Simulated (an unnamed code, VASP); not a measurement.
**Two plane-wave programs on ScGaTeSe2**

```
Sc Ga Te Se
1.0
     5.12880    0.00000    0.00000
    -2.56440    4.44167    0.00000
     0.00000    0.00000    5.61784
Sc Ga Te Se
1 1 1 2
Direct
  0.33333 0.66667 0.00000
  0.00000 0.00000 0.00000
  0.33333 0.66667 0.50000
  0.66667 0.33333 0.23330
  0.66667 0.33333 0.76670
```

Alike in both runs: functional PBE; k mesh 6 × 6 × 4; occupations gaussian, width 0.1 eV; no spin polarisation.

The unnamed code relaxed the structure, and its values are those at the end. VASP's run is a single point on that final structure, the one shown.

|  | VASP | unnamed code |
| --- | --- | --- |
| version | VASP 6.6.1 | unnamed code |
| potentials or method | VASP PAW PBE potentials, release 64 (Sc_sv, Ga_d, Te, Se) | scalar-relativistic, plane waves, PAW |
| plane-wave cutoff (eV) | 520 | 420 |
| valence electrons in the cell | 42 | 72 |

The unnamed code gave:

```
gap on the k mesh at the Fermi level (eV) : none
pressure (GPa)                            : 0.0
rms of the force components (eV/Å)        : 0.002
```

Task: Estimate VASP's values.

Result: gap on the k mesh at the Fermi level (eV): none; pressure (GPa): 0.1; rms of the force components (eV/Å): 0.006.

A gap of «none» marks a metal or a gap that the smearing closes. VASP's potentials hold 42 valence electrons a cell and the unnamed code's 72, so a difference there can come from the potentials and not from the codes.

Spin-orbit coupling is off throughout.

Time and hardware:

- unnamed code: 124 s of wall time on 1 thread of an Intel Xeon at 2.7 GHz, started by `dft run input.yaml --threads 1 --pin off --max-ram 2560MiB --backend cpu --events-out ev --progress --plain --runs-dir out`.

Each time is that of a single run on a host shared with other jobs, which can slow it. The unnamed code's time covers its whole relaxation, of 8 steps. The unnamed code was a development build.
